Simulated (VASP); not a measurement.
# Cs17As6 (a cell with a defect) in VASP: single point with PBE

Aim: the single point of Cs17As6 (a cell with a defect) with PBE.

Everything below comes from runs of VASP 6.6.1. Logs are shortened: lines on timing, memory, paths and dates and some standing lists are left out, and cuts for length are marked.

## Step 1: The cell of the first run

The cell holds a defect, 23 atoms: a = 10.783 Å, b = 10.783 Å, c = 11.147 Å, α = 90.00°, β = 90.00°, γ = 120.00°.

## Step 2: Single point, PBE (atoms taken out, then relaxed in part)

INCAR

```
ALGO = Normal ; EDIFF = 1E-6
ENCUT = 400 ; GGA = PE
GGA_COMPAT = F ; ISIF = 2
ISMEAR = -1 ; LASPH = T
LCHARG = F ; LREAL = F
LWAVE = F ; NBANDS = 108
NELECT = 184.0 ; NELM = 120
PREC = Accurate ; SIGMA = 0.01
```

KPOINTS

```
k-points
0
Gamma
  2 2 2
```

POSCAR

```
Cs17As6
1.0
   10.7830000000      0.0000000000      0.0000000000
   -5.3915000000      9.3383519290      0.0000000000
    0.0000000000      0.0000000000     11.1470000000
Cs As
17 6
Direct
    0.6335552757      0.0000000000      0.5117571840
    0.6203312265      0.6203312265      0.0102074447
    0.0000000000      0.6335552757      0.5117571840
    0.3796687735      0.0000000000      0.0102074447
    0.3664447243      0.3664447243      0.5117571840
    0.0000000000      0.3796687735      0.0102074447
    0.7446424138      0.0000000000      0.1970193219
    0.7333256794      0.7333256794      0.6675530367
    0.0000000000      0.7446424138      0.1970193219
    0.2666743206      0.0000000000      0.6675530367
    0.2553575862      0.2553575862      0.1970193219
    0.0000000000      0.2666743206      0.6675530367
    0.0000000000      0.0000000000      0.9236532789
    0.6666666667      0.3333333333      0.2780852681
    0.3333333333      0.6666666667      0.7821393607
    0.3333333333      0.6666666667      0.2780852681
    0.6666666667      0.3333333333      0.7821393607
    0.0000000000      0.3398160002      0.3511288188
    0.6746554663      0.0000000000      0.8497666817
    0.6601839998      0.6601839998      0.3511288188
    0.0000000000      0.6746554663      0.8497666817
    0.3398160002      0.0000000000      0.3511288188
    0.3253445337      0.3253445337      0.8497666817
```

Potentials or basis: VASP PAW PBE potentials, release 64 (Cs_sv, As).

The run is started by

```console
cat potpaw_PBE.64/Cs_sv/POTCAR potpaw_PBE.64/As/POTCAR > POTCAR
mpirun -np 1 vasp_std > vasp.out
```

OUTCAR:

```text
EDIFF = 1E-6
   ENCUT = 400
   GGA = PE
   ISIF = 2
   ISMEAR = -1
   LASPH = T
   LREAL = F
   NELECT = 184.0
   NELM = 120
   PREC = Accurate

 ion  position               nearest neighbor table
   1  0.634  0.000  0.512-
   2  0.620  0.620  0.010-
   3  0.000  0.634  0.512-
   4  0.380  0.000  0.010-
   5  0.366  0.366  0.512-
   6  0.000  0.380  0.010-
[... 15 lines left out ...]
  22  0.340  0.000  0.351-
  23  0.325  0.325  0.850-

  LATTYP: Found a hexagonal cell.
 ALAT       =    10.7830000000
 C/A-ratio  =     1.0337568395

  Lattice vectors:

 A1 = (  10.7830000000,   0.0000000000,   0.0000000000)
 A2 = (  -5.3915000000,   9.3383519290,   0.0000000000)
 A3 = (   0.0000000000,   0.0000000000,  11.1470000000)

Analysis of symmetry for initial positions (statically):
=====================================================================
 Subroutine PRICEL returns:
 Original cell was already a primitive cell.

 Routine SETGRP: Setting up the symmetry group for a
 hexagonal supercell.

 Subroutine GETGRP returns: Found  6 space group operations
 (whereof  6 operations were pure point group operations)
 out of a pool of 24 trial point group operations.

The static configuration has the point symmetry C_3v.

Analysis of symmetry for dynamics (positions and initial velocities):
=====================================================================
 Subroutine PRICEL returns:
 Original cell was already a primitive cell.

 Routine SETGRP: Setting up the symmetry group for a
 hexagonal supercell.

 Subroutine GETGRP returns: Found  6 space group operations
 (whereof  6 operations were pure point group operations)
 out of a pool of 24 trial point group operations.

The dynamic configuration has the point symmetry C_3v.

 Subroutine INISYM returns: Found  6 space group operations
 (whereof  6 operations are pure point group operations),
 and found     1 'primitive' translations

----------------------------------------------------------------------------------------

                                     Primitive cell

  volume of cell :    1122.4522

  direct lattice vectors                    reciprocal lattice vectors
[... 108 lines left out ...]
   EDIFF  = 0.1E-05   stopping-criterion for ELM
   LREAL  =      F    real-space projection
   EDIFFG = 0.1E-04   stopping-criterion for IOM
   NSW    =      0    number of steps for IOM
   IBRION =     -1    ionic relax: 0-MD 1-quasi-New 2-CG
   NFREE  =      0    steps in history (QN), initial steepest desc. (CG)
   ISIF   =      2    stress and relaxation
   ISYM   =      2    0-nonsym 1-usesym 2-fastsym
   POTIM  = 0.5000    time-step for ionic-motion
   TEBEG  =    0.0;   TEEND  =   0.0 temperature during run
   PSTRESS=    0.0 pullay stress
   NELECT =     184.0000    total number of electrons
   NUPDOWN=      -1.0000    fix difference up-down
   EMIN   =  10.00;   EMAX   =-10.00  energy-range for DOS
   EFERMI =   0.00;   METHOD = LEGACY
   ISMEAR =    -1;   SIGMA  =   0.01  broadening in eV -4-tet -1-fermi 0-gaus
   EFERMI_NEDOS =   21; number of points for ismear=-14 and -15
   IALGO  =     38    algorithm
   IMIX   =      4    mixing-type and parameters
     AMIX     =   0.40;   BMIX     =  1.00
     AMIX_MAG =   1.60;   BMIX_MAG =  1.00
  volume/ion in A,a.u.               =      48.80       329.33
  Fermi-wavevector in a.u.,A,eV,Ry     =   0.895966  1.693130 10.922144  0.802755
  Thomas-Fermi vector in A             =   2.018365
   LORBIT       =      0    0 simple, 1 ext, 2 COOP (PROOUT), +10 PAW based schemes
   GGA     = PE    functional components
   LHFCALC =     F    Hartree Fock is set to
   AEXX    =    0.0000 exact exchange contribution
   IVDW    =     0    specifies the selected vdW correction
   LEPSILON=     F    determine dielectric tensor
   LRPA    =     F    only Hartree local field effects (RPA)
 non-spin polarized calculation
  energy-cutoff  :      400.00
  volume of cell :     1122.45
 maximum number of plane-waves:     20479
   NGX = 35   NGY = 35   NGZ = 37

 number of electron     183.9999999 magnetization

 Free energy of the ion-electron system (eV)
  ---------------------------------------------------
  ext. energy  EPLUGINS =         0.00000000
  ---------------------------------------------------
  free energy    TOTEN  =       -46.00336981 eV

  energy without entropy =      -46.00312938  energy(sigma->0) =      -46.00324959

 E-fermi :   2.0030     XC(G=0):  -7.6464

 val. band max:        1.9405135460   @ k =   0.5000   0.0000   0.0000
 cond. band min:       2.0522949341   @ k =   0.0000   0.0000   0.0000
 fundamental gap:      0.1117813881
 Fermi energy:         2.0030005075

 k-point     1 :       0.0000    0.0000    0.0000
  band No.  band energies     occupation
      1     -20.9980      2.00000
      2     -20.9164      2.00000
      3     -20.9164      2.00000
      4     -20.9102      2.00000
      5     -20.8969      2.00000
      6     -20.8969      2.00000
[... 417 lines left out ...]
    103       4.0695      0.00000
    104       4.1732      0.00000
 [bands above 104 left out]

------------------------ aborting loop because EDIFF is reached ----------------------------------------

  FORCE on cell =-STRESS in cart. coord.  units (eV):
  Direction    XX          YY          ZZ          XY          YZ          ZX
  --------------------------------------------------------------------------------------
  -------------------------------------------------------------------------------------
  Total        8.1351026      8.1351026      7.6078950      0.0000000      0.0000000      0.0000000
  in kB       11.6119665     11.6119665     10.8594355      0.0000000      0.0000000      0.0000000
  external PRESSURE =      11.3611228 kB  Pullay stress =       0.0000000 kB

 VOLUME and BASIS-vectors are now :
 -----------------------------------------------------------------------------
  energy-cutoff  :      400.00
  volume of cell :     1122.45
      direct lattice vectors                 reciprocal lattice vectors
    10.783000000  0.000000000  0.000000000     0.092738570  0.053542638  0.000000000
    -5.391500000  9.338351929  0.000000000     0.000000000  0.107085277  0.000000000
     0.000000000  0.000000000 11.147000000     0.000000000  0.000000000  0.089710236

 POSITION                                       TOTAL-FORCE (eV/Angst)
 -----------------------------------------------------------------------------------
      6.83163      0.00000      5.70456         0.010156      0.000000      0.023853
      3.34452      5.79287      0.11378         0.001190      0.002061     -0.009833
     -3.41581      5.91636      5.70456        -0.005078      0.008795      0.023853
      4.09397      0.00000      0.11378        -0.002380     -0.000000     -0.009833
      1.97569      3.42199      5.70456        -0.005078     -0.008795      0.023853
     -2.04698      3.54548      0.11378         0.001190     -0.002061     -0.009833
[... 15 lines left out ...]
      3.66424      0.00000      3.91403        -0.007759     -0.000000     -0.019846
      1.75410      3.03818      9.47235        -0.005401     -0.009354      0.014835
 -----------------------------------------------------------------------------------
    total drift:                                0.000001      0.000001     -0.002229

  FREE ENERGIE OF THE ION-ELECTRON SYSTEM (eV)
  ---------------------------------------------------
  free  energy   TOTEN  =       -46.0033698094 eV

  energy  without entropy=      -46.0031293787  energy(sigma->0) =      -46.00324959
```

stdout:

```text
POSCAR found type information on POSCAR CsAs
 POSCAR found :  2 types and      23 ions
 scaLAPACK will be used
 -----------------------------------------------------------------------------
|                                                                             |
|                                                                             |
|     You have a (more or less) 'large supercell' and for larger cells it     |
|     might be more efficient to use real-space projection operators.         |
|     Therefore, try LREAL= Auto in the INCAR file.                           |
|     Mind: For very accurate calculation, you might also keep the            |
|     reciprocal projection scheme (i.e. LREAL=.FALSE.).                      |
|                                                                             |
 -----------------------------------------------------------------------------

 LDA part: xc-table for (Slater+PW92), standard interpolation
 POSCAR, INCAR and KPOINTS ok, starting setup
 FFT: planning ... GRIDC
 FFT: planning ... GRID_SOFT
 FFT: planning ... GRID
 WAVECAR not read
 entering main loop
 the old and the new charge density differ
 old charge density:   183.00000 new  184.00000
    0.107E+01
```

It took 25 min on 1 thread of Intel Xeon 8259CL, shared host; peak memory 0.85 GiB.

Results:

```
Free energy   : -46.0034 eV
Largest force : 0.026 eV/Å
```

Forces in eV/Å, atoms in the order of the input:
```
Cs   0.010  0.000  0.024
Cs   0.001  0.002 -0.010
Cs  -0.005  0.009  0.024
Cs  -0.002  0.000 -0.010
Cs  -0.005 -0.009  0.024
Cs   0.001 -0.002 -0.010
Cs  -0.005  0.000 -0.011
Cs  -0.006 -0.010  0.014
Cs   0.003 -0.004 -0.011
Cs   0.012  0.000  0.014
Cs   0.003  0.004 -0.011
Cs  -0.006  0.010  0.014
Cs   0.000  0.000  0.022
Cs   0.000  0.000 -0.013
Cs   0.000  0.000 -0.016
Cs   0.000  0.000 -0.013
Cs   0.000  0.000 -0.016
As   0.004 -0.007 -0.020
As   0.011  0.000  0.015
As   0.004  0.007 -0.020
As  -0.005  0.009  0.015
As  -0.008  0.000 -0.020
As  -0.005 -0.009  0.015
```

Levels at points of the mesh, in eV from the Fermi level:
| k point | band 88 | band 89 | band 90 | band 91 | band 92 | band 93 | band 94 | band 95 | band 96 | band 97 |
| --- | --- | --- | --- | --- | --- | --- | --- | --- | --- | --- |
| (0.00, 0.00, 0.00) | -0.22 | -0.20 | -0.20 | -0.12 | -0.12 | 0.05 | 1.02 | 1.09 | 1.63 | 1.75 |
| (0.50, 0.00, 0.00) | -0.26 | -0.24 | -0.15 | -0.13 | -0.06 | 0.99 | 1.02 | 1.11 | 1.28 | 1.60 |
| (0.00, 0.00, 0.50) | -0.28 | -0.15 | -0.15 | -0.07 | -0.07 | 0.83 | 0.88 | 1.20 | 1.36 | 1.37 |
| (0.50, 0.00, 0.50) | -0.29 | -0.26 | -0.26 | -0.17 | -0.15 | 1.06 | 1.26 | 1.26 | 1.31 | 1.34 |

Caveat: the cell carries a net charge on a neutralising background, which shifts energy and pressure; the cell differs from its parent crystal (atoms taken out, then relaxed in part); the cell is charged against a uniform background, so pressure and absolute levels hang on convention; spin-orbit coupling is left out, which moves the levels of the heavy elements.
